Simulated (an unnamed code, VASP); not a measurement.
**One calculation of CrTeSe, two programs**

INCAR

```
SYSTEM = CrTeSe
PREC = Accurate
ENCUT = 520
EDIFF = 1E-7
ISMEAR = -1
SIGMA = 0.02
LREAL = .FALSE.
LASPH = .TRUE.
NELM = 80
ALGO = Normal
ISIF = 2
LWAVE = .FALSE.
LCHARG = .FALSE.
LDIPOL = .TRUE.
IDIPOL = 3
DIPOL = 0.5 0.5 0.293
GGA = PE
NBANDS = 19
```

The input KPOINTS:

```
Automatic mesh
0
G
  12 12 1
  0 0 0
```

Contents of POSCAR:

```
CrTeSe
1.0
    3.3515375531      0.0000000000      0.0000000000
   -1.6757687765      2.9025166627      0.0000000000
    0.0000000000      0.0000000000     30.7528300408
Cr Se Te
1 1 1
Direct
    0.3333333333      0.6666666667      0.2954920676
    0.6666666667      0.3333333333      0.3438641267
    0.6666666667      0.3333333333      0.2386117834
```

Input for the unnamed code:

```yaml
crystal:
  lattice:
    - [3.3515375531, 0.0, 0.0]
    - [-1.6757687765, 2.9025166627, 0.0]
    - [0.0, 0.0, 30.7528300408]
  atoms:
    - { symbol: Cr, position: [0.3333333333, 0.6666666667, 0.2954920676] }
    - { symbol: Se, position: [0.6666666667, 0.3333333333, 0.3438641267] }
    - { symbol: Te, position: [0.6666666667, 0.3333333333, 0.2386117834] }
  periodic: [true, true, false]
kpoints:
  mp_grid: { grid: [12, 12, 1] }
  band_path:
    path:
      - [0, 0, 0]
      - [0.5, 0, 0]
      - [0.3333333333333, 0.3333333333333, 0]
      - [0, 0, 0]
    npoints: 10
hamiltonian:
  xc: pbe
scf:
  occupations: { method: fermi_dirac, width: 0.02 }
  n_extra_bands: 4
output:
  forces: true
  stress: true
  eigenvalues: true
  write_density: true
  write_potential: true
  elf: true
  volumetric_format: npy
```

Alike in both runs: task single point; functional PBE; k mesh 12 × 12 × 1; occupations fermi-dirac, width 0.02 eV; no spin polarisation.

|  | VASP | unnamed code |
| --- | --- | --- |
| version | VASP 6.6.1 | unnamed code |
| potentials or method | VASP PAW PBE potentials, release 64 (Cr_pv, Se, Te) | plane waves, PAW |
| plane-wave cutoff (eV) | 520 | 420 |
| valence electrons in the cell | 24 | 46 |

The unnamed code gave:

| Item | Value |
| --- | --- |
| rms of the force components (eV/Å) | 0.129 |

Problem. Estimate VASP's values.

Solution. rms of the force components (eV/Å): 0.131.

Atom by atom the forces differ by 0.006 eV/Å (rms over components). With one functional, cell and mesh, what is left measures potentials, basis and numerics. VASP's potentials hold 24 valence electrons a cell and the unnamed code's 46, so a difference there can come from the potentials and not from the codes. The unnamed code's warnings: xc potential rough in thin density.

Spin-orbit coupling is off throughout.

Cost of the runs:

|  | unnamed code | VASP |
| --- | --- | --- |
| wall time | 8.8 s | not given |
| run on | 4 threads | 1 core |
| processor | Arm Neoverse V1 | Intel Xeon Platinum 8488C (Sapphire Rapids) |
| launch command | `dft run input.yaml --threads 4 --pin off --max-ram 5529MiB --backend cpu --events-out ev --progress --plain --runs-dir out` | `mpirun -np 1 vasp_std > vasp.out` |

Each time is that of a single run on a host shared with other jobs, which can slow it. A run may also have computed things that aren't shown. The unnamed code was a development build.
